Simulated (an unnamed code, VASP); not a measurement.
# Al5Si3 in VASP and in the unnamed code

INCAR

```
ALGO = Normal
EDIFF = 1E-6
ENCUT = 400
GGA = PS
GGA_COMPAT = False
ISIF = 2
ISMEAR = -1
LASPH = True
LCHARG = False
LREAL = False
LWAVE = False
NBANDS = 41
NELM = 120
NELMDL = -8
PREC = Accurate
SIGMA = 0.1
```

KPOINTS

```
k-points
0
Gamma
  3 2 1
```

Contents of POSCAR:

```
Al5Si3
1.0
   -4.7813730000      0.0000000000      0.0000000000
    2.3477460000      6.7776140000      0.0000000000
    0.0000000000      0.0000000000    -19.7298600000
Si Al
6 10
Direct
    0.9097690000      0.9608720000      0.8490790000
    0.4156650000      0.0248370000      0.8573460000
    0.2789020000      0.1635510000      0.6975860000
    0.8986060000      0.5523710000      0.7987950000
    0.5477950000      0.8240180000      0.6871270000
    0.4128630000      0.5269350000      0.9132400000
    0.0476460000      0.6934690000      0.9142110000
    0.2619440000      0.1486520000      0.9778190000
    0.4289510000      0.3038470000      0.8013770000
    0.0398790000      0.8198570000      0.7745720000
    0.7779020000      0.1701170000      0.7459510000
    0.8750630000      0.2991290000      0.9268980000
    0.5615350000      0.9099760000      0.9705150000
    0.6019770000      0.6648250000      0.8027380000
    0.1479710000      0.4776570000      0.6929320000
    0.6143150000      0.4608470000      0.6854660000
```

Input for the unnamed code:

```yaml
crystal:
  lattice:
    - [4.781373, 0.0, 0.0]
    - [-2.347746, -6.777614, 0.0]
    - [0.0, 0.0, 19.72986]
  atoms:
    - { symbol: Si, position: [0.090231, 0.039128, 0.150921] }
    - { symbol: Si, position: [0.584335, 0.975163, 0.142654] }
    - { symbol: Si, position: [0.721098, 0.836449, 0.302414] }
    - { symbol: Si, position: [0.101394, 0.447629, 0.201205] }
    - { symbol: Si, position: [0.452205, 0.175982, 0.312873] }
    - { symbol: Si, position: [0.587137, 0.473065, 0.08676] }
    - { symbol: Al, position: [0.952354, 0.306531, 0.085789] }
    - { symbol: Al, position: [0.738056, 0.851348, 0.022181] }
    - { symbol: Al, position: [0.571049, 0.696153, 0.198623] }
    - { symbol: Al, position: [0.960121, 0.180143, 0.225428] }
    - { symbol: Al, position: [0.222098, 0.829883, 0.254049] }
    - { symbol: Al, position: [0.124937, 0.700871, 0.073102] }
    - { symbol: Al, position: [0.438465, 0.090024, 0.029485] }
    - { symbol: Al, position: [0.398023, 0.335175, 0.197262] }
    - { symbol: Al, position: [0.852029, 0.522343, 0.307068] }
    - { symbol: Al, position: [0.385685, 0.539153, 0.314534] }
hamiltonian:
  xc: pbesol
  pseudopotentials: { kind: paw }
basis:
  ecutwfc: 420
kpoints:
  mp_grid: { grid: [3, 2, 1] }
scf:
  occupations: { method: fermi_dirac, width: 0.1 }
  lower_state_search: "off"
  max_iter: 100
output:
  forces: true
  stress: false
```

Alike in both runs: task single point; functional PBEsol; k mesh 3 × 2 × 1; occupations fermi-dirac, width 0.1 eV; no spin polarisation.

```csv
,VASP,unnamed code
version,VASP 6.6.1,unnamed code
potentials or method,"VASP PAW PBE potentials, release 64 (Si, Al)","PAW, plane waves, scalar-relativistic"
plane-wave cutoff (eV),400,420
valence electrons in the cell,54,54
```

|  | VASP | unnamed code | unnamed code less VASP |
| --- | --- | --- | --- |
| rms of the force components (eV/Å) | 4.605 | 4.587 | -0.0181 |

VASP's potentials were made for PBE, not for PBEsol.

The k mesh is coarse, so the values compare programs but aren't converged.

How long it took:

- unnamed code: 5.4 s of wall time on 2 threads of an Arm Neoverse V1, started by `dft run input.yaml --threads 2 --pin off --max-ram 5120MiB --backend cpu --events-out ev --progress --plain --runs-dir out`.

Each run was timed once on a shared host, so it is rough. A time includes anything else that the run computed. The unnamed code was a development build. These times show the scale of the cost.
